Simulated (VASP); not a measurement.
# LiReS4O2 (P1) in VASP: single point with PBE

Aim: the single point of LiReS4O2 with PBE.

Program: VASP 6.6.1. These are calculated values, not measurements. Logs are shortened: lines on timing, memory, paths and dates and some standing lists are left out, and cuts for length are marked.

## Step 1: The cell of the first run

The typed cell holds 16 atoms: a = 5.504 Å, b = 5.495 Å, c = 10.300 Å, α = 89.97°, β = 90.17°, γ = 89.80°.

## Step 2: Single point, PBE

The input, INCAR:

```
SYSTEM = LiReS4O2
ALGO = Normal
EDIFF = 1E-6
ENCUT = 650
GGA = PE
GGA_COMPAT = .False.
ISIF = 2
ISMEAR = -1
LASPH = .True.
LCHARG = .True.
LELF = .True.
LREAL = .False.
LVHAR = .True.
LWAVE = .False.
NBANDS = 60
NELM = 120
PREC = Accurate
SIGMA = 0.05
```

The input, KPOINTS:

```
k-points
0
Gamma
  3 3 2
  0 0 0
```

The input, POSCAR:

```
LiReS4O2
1.0
    5.5042730000      0.0096890000     -0.0080390000
    0.0096890000      5.4948390000      0.0013230000
   -0.0151020000      0.0024860000     10.3004040000
Re S O Li
2 8 4 2
Direct
    0.9840431344      0.5131346992      0.7824008501
    0.5237286088      0.0122515911      0.2124186629
    0.1777228598      0.2643537182      0.2630421073
    0.2941892101      0.7595249151      0.7306822272
    0.7942930734      0.7116222238      0.2556499576
    0.7132017989      0.2193532265      0.7418036443
    0.1697003942      0.3069945076      0.5886483742
    0.3234168878      0.8251975872      0.4032699312
    0.8242773252      0.7047687318      0.5900496676
    0.6915493085      0.1796983562      0.3926158259
    0.2014826476      0.3072054573      0.8987558436
    0.3038042719      0.8145340930      0.0980447615
    0.8087493986      0.6938759062      0.8904411457
    0.6952920630      0.2107769960      0.1000230277
   -0.0097275571      0.4939859219      0.4099522948
    0.5030650805      1.0036126991      0.5963808177
```

Potentials or basis: VASP PAW PBE potentials, release 64 (Re, S, O, Li_sv).

Started as:

```console
> cat potpaw_PBE.64/Re/POTCAR potpaw_PBE.64/S/POTCAR potpaw_PBE.64/O/POTCAR potpaw_PBE.64/Li_sv/POTCAR > POTCAR
> mpirun -np 1 vasp_std > vasp.out
```

OUTCAR:

```text
SYSTEM = LiReS4O2
   EDIFF = 1E-6
   ENCUT = 650
   GGA = PE
   ISIF = 2
   ISMEAR = -1
   LASPH = .True.
   LREAL = .False.
   NELM = 120
   PREC = Accurate

 ion  position               nearest neighbor table
   1  0.984  0.513  0.782-  13 1.78  11 2.03   6 2.24   4 2.25   9 2.41   7 2.51
   2  0.524  0.012  0.212-  14 1.85  12 2.01   5 2.26  10 2.27   3 2.41   8 2.48
   3  0.178  0.264  0.263-  15 2.22   2 2.41
   4  0.294  0.760  0.731-   1 2.25  16 2.25
   5  0.794  0.712  0.256-  15 2.26   2 2.26
   6  0.713  0.219  0.742-  16 2.23   1 2.24
   7  0.170  0.307  0.589-  15 2.32  16 2.48   1 2.51
   8  0.323  0.825  0.403-  16 2.43   2 2.48  15 2.59
   9  0.824  0.705  0.590-  15 2.37   1 2.41  16 2.41
  10  0.692  0.180  0.393-   2 2.27  15 2.40  16 2.54
  11  0.201  0.307  0.899-   1 2.03
  12  0.304  0.815  0.098-   2 2.01
  13  0.809  0.694  0.890-   1 1.78
  14  0.695  0.211  0.100-   2 1.85
  15  0.990  0.494  0.410-   3 2.22   5 2.26   7 2.32   9 2.37  10 2.40   8 2.59
  16  0.503  0.004  0.596-   6 2.23   4 2.25   9 2.41   8 2.43   7 2.48  10 2.54

  LATTYP: Found a triclinic cell.
 ALAT       =     5.5042873981
 B/A-ratio  =     1.4105100835
 C/A-ratio  =     3.3908755734
 COS(alpha) =     0.0001008184
 COS(beta)  =     0.5902777294
 COS(gamma) =     0.7064698512

  Lattice vectors:

 A1 = (  -5.5042730000,  -0.0096890000,   0.0080390000)
 A2 = (  -5.4945840000,   5.4851500000,   0.0093620000)
 A3 = ( -11.0128220000, -11.0115420000, -10.2869720000)

Analysis of symmetry for initial positions (statically):
=====================================================================
 Subroutine PRICEL returns:
 Original cell was already a primitive cell.

 Routine SETGRP: Setting up the symmetry group for a
 triclinic supercell.

 Subroutine GETGRP returns: Found  1 space group operations
 (whereof  1 operations were pure point group operations)
 out of a pool of  2 trial point group operations.

The static configuration has the point symmetry C_1 .

Analysis of symmetry for dynamics (positions and initial velocities):
=====================================================================
 Subroutine PRICEL returns:
 Original cell was already a primitive cell.

 Routine SETGRP: Setting up the symmetry group for a
 triclinic supercell.

 Subroutine GETGRP returns: Found  1 space group operations
 (whereof  1 operations were pure point group operations)
 out of a pool of  2 trial point group operations.

The dynamic configuration has the point symmetry C_1 .

 Subroutine INISYM returns: Found  1 space group operations
 (whereof  1 operations are pure point group operations),
 and found     1 'primitive' translations

----------------------------------------------------------------------------------------

                                     Primitive cell

  volume of cell :     311.5350

  direct lattice vectors                    reciprocal lattice vectors
     5.504273000  0.009689000 -0.008039000     0.181677988 -0.000320415  0.000266446
     0.009689000  5.494839000  0.001323000    -0.000320415  0.181989529 -0.000044393
    -0.015102000  0.002486000 10.300404000     0.000141833 -0.000023625  0.097083784

  length of vectors
     5.504287398  5.494847702 10.300415371     0.181678466  0.181989817  0.097083891

  position of ions in fractional coordinates (direct lattice)
     0.984043134  0.513134699  0.782400850
     0.523728609  0.012251591  0.212418663
     0.177722860  0.264353718  0.263042107
     0.294189210  0.759524915  0.730682227
     0.794293073  0.711622224  0.255649958
     0.713201799  0.219353226  0.741803644
[... 8 lines left out ...]
     0.990272443  0.493985922  0.409952295
     0.503065081  0.003612699  0.596380818

  ion indices of the primitive-cell ions
   primitive index   ion index
                 1           1
                 2           2
                 3           3
                 4           4
                 5           5
                 6           6
[... 8 lines left out ...]
                15          15
                16          16

----------------------------------------------------------------------------------------

 KPOINTS: k-points

Automatic generation of k-mesh.
 Grid dimensions read from file:
 generate k-points for:    3    3    2

 Generating k-lattice:

  Cartesian coordinates                     Fractional coordinates (reciprocal lattice)
     0.060559329 -0.000106805  0.000088815     0.333333333 -0.000000000  0.000000000
    -0.000106805  0.060663176 -0.000014798     0.000000000  0.333333333  0.000000000
     0.000070916 -0.000011813  0.048541892     0.000000000 -0.000000000  0.500000000

  Length of vectors
     0.060559489  0.060663272  0.048541945

  Shift w.r.t. Gamma in fractional coordinates (k-lattice)
     0.000000000  0.000000000  0.000000000

 Subroutine IBZKPT returns following result:
 ===========================================

 Found     10 irreducible k-points:

 Following reciprocal coordinates:
            Coordinates               Weight
  0.000000  0.000000  0.000000      1.000000
  0.333333  0.000000  0.000000      2.000000
  0.000000  0.333333  0.000000      2.000000
  0.333333  0.333333  0.000000      2.000000
 -0.333333  0.333333 -0.000000      2.000000
 -0.000000  0.000000  0.500000      1.000000
  0.333333  0.000000  0.500000      2.000000
 -0.000000  0.333333  0.500000      2.000000
  0.333333  0.333333  0.500000      2.000000
 -0.333333  0.333333  0.500000      2.000000
   k-points           NKPTS =     10   k-points in BZ     NKDIM =     10   number of bands    NBANDS=     60
   number of dos      NEDOS =    301   number of ions     NIONS =     16
   total plane-waves  NPLWV = 207360
   dimension x,y,z NGX =    48 NGY =   48 NGZ =   90
   dimension x,y,z NGXF=    96 NGYF=   96 NGZF=  180
   ions per type =               2   8   4   2
   NGX,Y,Z   is equivalent  to a cutoff of  14.50, 14.52, 14.53 a.u.
   NGXF,Y,Z  is equivalent  to a cutoff of  28.99, 29.04, 29.05 a.u.
 SYSTEM =  LiReS4O2
   PREC   = accura    normal or accurate (medium, high low for compatibility)
   ISTART =      0    job   : 0-new  1-cont  2-samecut
   ICHARG =      2    charge: 1-file 2-atom 10-const
   ISPIN  =      1    spin polarized calculation?
   LNONCOLLINEAR =      F non collinear calculations
   LSORBIT =      F    spin-orbit coupling
   LASPH  =      T    aspherical Exc in radial PAW
   ENCUT  =  650.0 eV  47.77 Ry    6.91 a.u.  11.44 11.42 21.41*2*pi/ulx,y,z
   NELM   =    120;   NELMIN=  2; NELMDL= -5     # of ELM steps
   EDIFF  = 0.1E-05   stopping-criterion for ELM
   LREAL  =      F    real-space projection
   EDIFFG = 0.1E-04   stopping-criterion for IOM
   NSW    =      0    number of steps for IOM
   IBRION =     -1    ionic relax: 0-MD 1-quasi-New 2-CG
   NFREE  =      0    steps in history (QN), initial steepest desc. (CG)
   ISIF   =      2    stress and relaxation
   ISYM   =      2    0-nonsym 1-usesym 2-fastsym
   POTIM  = 0.5000    time-step for ionic-motion
   TEBEG  =    0.0;   TEEND  =   0.0 temperature during run
   PSTRESS=    0.0 pullay stress
   NELECT =      92.0000    total number of electrons
   NUPDOWN=      -1.0000    fix difference up-down
   EMIN   =  10.00;   EMAX   =-10.00  energy-range for DOS
   EFERMI =   0.00;   METHOD = LEGACY
   ISMEAR =    -1;   SIGMA  =   0.05  broadening in eV -4-tet -1-fermi 0-gaus
   EFERMI_NEDOS =   21; number of points for ismear=-14 and -15
   IALGO  =     38    algorithm
   IMIX   =      4    mixing-type and parameters
     AMIX     =   0.40;   BMIX     =  1.00
     AMIX_MAG =   1.60;   BMIX_MAG =  1.00
  volume/ion in A,a.u.               =      19.47       131.40
  Fermi-wavevector in a.u.,A,eV,Ry     =   1.090189  2.060159 16.170689  1.188512
  Thomas-Fermi vector in A             =   2.226408
   LORBIT       =      0    0 simple, 1 ext, 2 COOP (PROOUT), +10 PAW based schemes
   GGA     = PE    functional components
   LHFCALC =     F    Hartree Fock is set to
   AEXX    =    0.0000 exact exchange contribution
   IVDW    =     0    specifies the selected vdW correction
   LEPSILON=     F    determine dielectric tensor
   LRPA    =     F    only Hartree local field effects (RPA)
 non-spin polarized calculation
  energy-cutoff  :      650.00
  volume of cell :      311.54
 maximum number of plane-waves:     11751
 NGX is ok and might be reduce to    48

 number of electron      91.9999998 magnetization

 Free energy of the ion-electron system (eV)
  ---------------------------------------------------
  ext. energy  EPLUGINS =         0.00000000
  ---------------------------------------------------
  free energy    TOTEN  =       -81.57993239 eV

  energy without entropy =      -81.44320432  energy(sigma->0) =      -81.51156836

 E-fermi :   1.4419     XC(G=0):  -8.9621

 val. band max:        1.4406972476   @ k =   0.0000   0.3333   0.0000
 cond. band min:       1.4546028533   @ k =  -0.3333   0.3333   0.5000
 fundamental gap:      0.0139056057
 Fermi energy:         1.4418736124

 k-point     1 :       0.0000    0.0000    0.0000
  band No.  band energies     occupation
      1     -42.9504      2.00000
      2     -42.8477      2.00000
      3     -16.2309      2.00000
      4     -15.7209      2.00000
      5     -14.7123      2.00000
      6     -14.6352      2.00000
[... 50 lines left out ...]
     57       4.9248      0.00000
     58       5.2086      0.00000

 k-point     2 :       0.3333    0.0000    0.0000
  band No.  band energies     occupation
      1     -42.9504      2.00000
      2     -42.8477      2.00000
      3     -16.2270      2.00000
      4     -15.7156      2.00000
      5     -14.7115      2.00000
      6     -14.6311      2.00000
[... 50 lines left out ...]
     57       5.7285      0.00000
     58       5.9223      0.00000
[... 425 lines left out ...]
     57       5.1653      0.00000
     58       6.0135      0.00000

 k-point    10 :      -0.3333    0.3333    0.5000
  band No.  band energies     occupation
      1     -42.9504      2.00000
      2     -42.8477      2.00000
      3     -16.2236      2.00000
      4     -15.7124      2.00000
      5     -14.7017      2.00000
      6     -14.6376      2.00000
[... 50 lines left out ...]
     57       5.5495      0.00000
     58       5.8449      0.00000
 [bands above 58 left out]

------------------------ aborting loop because EDIFF is reached ----------------------------------------

  FORCE on cell =-STRESS in cart. coord.  units (eV):
  Direction    XX          YY          ZZ          XY          YZ          ZX
  --------------------------------------------------------------------------------------
  -------------------------------------------------------------------------------------
  Total       -7.1299845     -6.2563865     -3.5705958      1.6172925      3.2814661     -3.0927499
  in kB      -36.6684263    -32.1756448    -18.3630317      8.3174893     16.8760815    -15.9055424
  external PRESSURE =     -29.0690343 kB  Pullay stress =       0.0000000 kB

 VOLUME and BASIS-vectors are now :
 -----------------------------------------------------------------------------
  energy-cutoff  :      650.00
  volume of cell :      311.54
      direct lattice vectors                 reciprocal lattice vectors
     5.504273000  0.009689000 -0.008039000     0.181677988 -0.000320415  0.000266446
     0.009689000  5.494839000  0.001323000    -0.000320415  0.181989529 -0.000044393
    -0.015102000  0.002486000 10.300404000     0.000141833 -0.000023625  0.097083784

 POSITION                                       TOTAL-FORCE (eV/Angst)
 -----------------------------------------------------------------------------------
      5.40960      2.83107      8.05181         1.635221     -2.233497      5.993754
      2.87966      0.07292      2.18380        -1.690468     -1.395960     -7.546420
      0.97682      1.45496      2.70836         0.720794     -0.746437     -0.152825
      1.61562      4.17813      7.52496         0.185495      0.205697     -0.107170
      4.37504      3.91858      2.62785        -0.092072      0.165503     -0.497872
      3.91658      1.21406      7.63543        -0.160481     -0.226843      0.106604
[... 8 lines left out ...]
      5.44933      2.72499      4.21537         0.109078      0.346839      0.325660
      2.76004      0.02621      6.13892        -0.081166      0.144671     -0.571658
 -----------------------------------------------------------------------------------
    total drift:                                0.000113      0.000353      0.000108

  FREE ENERGIE OF THE ION-ELECTRON SYSTEM (eV)
  ---------------------------------------------------
  free  energy   TOTEN  =       -81.5799323870 eV

  energy  without entropy=      -81.4432043238  energy(sigma->0) =      -81.51156836
```

It took 11 min on 1 thread of Intel Xeon Platinum 8259CL at 2.50GHz (Skylake/Cascade Lake), shared host; peak memory 0.63 GiB.

What came out:

- Free energy: -81.5799 eV
- Pressure: -2.9 GPa
- Largest force: 7.858 eV/Å
- Band gap on the k mesh: 0.01 eV (least direct gap 0.06 eV)

Forces in eV/Å, atoms in the order of the input:
```
Re   1.635 -2.233  5.994
Re  -1.690 -1.396 -7.546
S    0.721 -0.746 -0.153
S    0.185  0.206 -0.107
S   -0.092  0.166 -0.498
S   -0.160 -0.227  0.107
S    0.261 -0.032  0.174
S   -0.343  0.460 -0.049
S    0.070  0.244 -0.029
S    0.294  0.608  1.145
O   -2.737  2.706 -3.252
O    2.884  2.571  3.192
O    0.914 -0.814 -1.273
O   -1.969 -2.003  2.542
Li   0.109  0.347  0.326
Li  -0.081  0.145 -0.572
```

Levels at points of the mesh, in eV from the valence-band top:
| k point | band 44 | band 45 | band 46 | band 47 | band 48 | band 49 |
| --- | --- | --- | --- | --- | --- | --- |
| (0.00, 0.00, 0.00) | -0.32 | -0.11 | -0.04 | 0.04 | 0.67 | 0.73 |
| (0.00, 0.00, 0.50) | -0.44 | -0.13 | -0.02 | 0.04 | 0.68 | 0.71 |

Caveat: spin-orbit coupling is left out, which moves the levels of the heavy elements; forces of over 1 eV/Å act on the atoms, so gaps and moduli don't describe the material at rest. A k mesh can miss the band edges.
